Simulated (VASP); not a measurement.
Runs of VASP 6.6.1 on SnO. The structure is that of space group P4/nmm (No. 129), or close to it. The cells are those of the table. 

```csv
cell,gap on the mesh (eV),pressure (GPa),largest force (eV/Å)
"a = 3.483, b = 3.483, c = 5.216 Å, 4 atoms",none,(a),0.08
"a = 3.604, b = 3.604, c = 5.080 Å, 4 atoms",none,(c),0.04
"a = 3.678, b = 3.678, c = 4.879 Å, 4 atoms",none,5.6,0.42
"a = 3.872, b = 3.872, c = 5.136 Å, 4 atoms",0.06,-8.0,1.63
"a = 3.501, b = 3.501, c = 4.935 Å, 4 atoms",none,19.5,1.62
"a = 3.626, b = 3.626, c = 4.810 Å, 4 atoms",none,11.2,1.18
"a = 3.700, b = 3.700, c = 4.620 Å, 4 atoms",none,(b),1.41
"a = 3.719, b = 3.719, c = 5.569 Å, 4 atoms",none,-7.1,2.70
```

Alike in all rows: task single point; level PBEsol; potentials or basis VASP PAW PBE potentials, release 64 (Sn_d, O); no spin polarisation; k mesh 12 × 12 × 10; cutoff (eV) 520; smearing gaussian 0.15 eV.

Fill in the values left out.

(a) 13.3; (b) 10.1; (c) 6.5.

Caveats: the PAW data sets were made with another functional, which shifts forces and pressure a little; spin-orbit coupling is left out, which moves the levels of the heavy elements; semilocal functionals underestimate gaps, and a narrow one can read as zero (at least some runs); the stress differs along the axes, from -1 to 20 GPa (at least some runs); the stress differs along the axes, from -2 to 11 GPa (at least some runs); the stress differs along the axes, from 2 to 8 GPa (at least some runs); the cell stands under tension (at least some runs).

A k mesh can miss the band edges, and the runs leave out spin-orbit coupling on Sn.

A gap of «none» marks levels without a gap at the run's occupations.

Time and hardware: 8 timed runs behind this (PBEsol single point; inputs of 4 atoms) needed 98 s to 7.9 min of wall time each (median 2.3 min), on one MPI rank of Intel Xeon 6975P-C (Granite Rapids) or virtual AMD Turin. Launch command: `mpirun -np 1 vasp_std > vasp.out`. The hosts were shared with other jobs, which can slow a run.
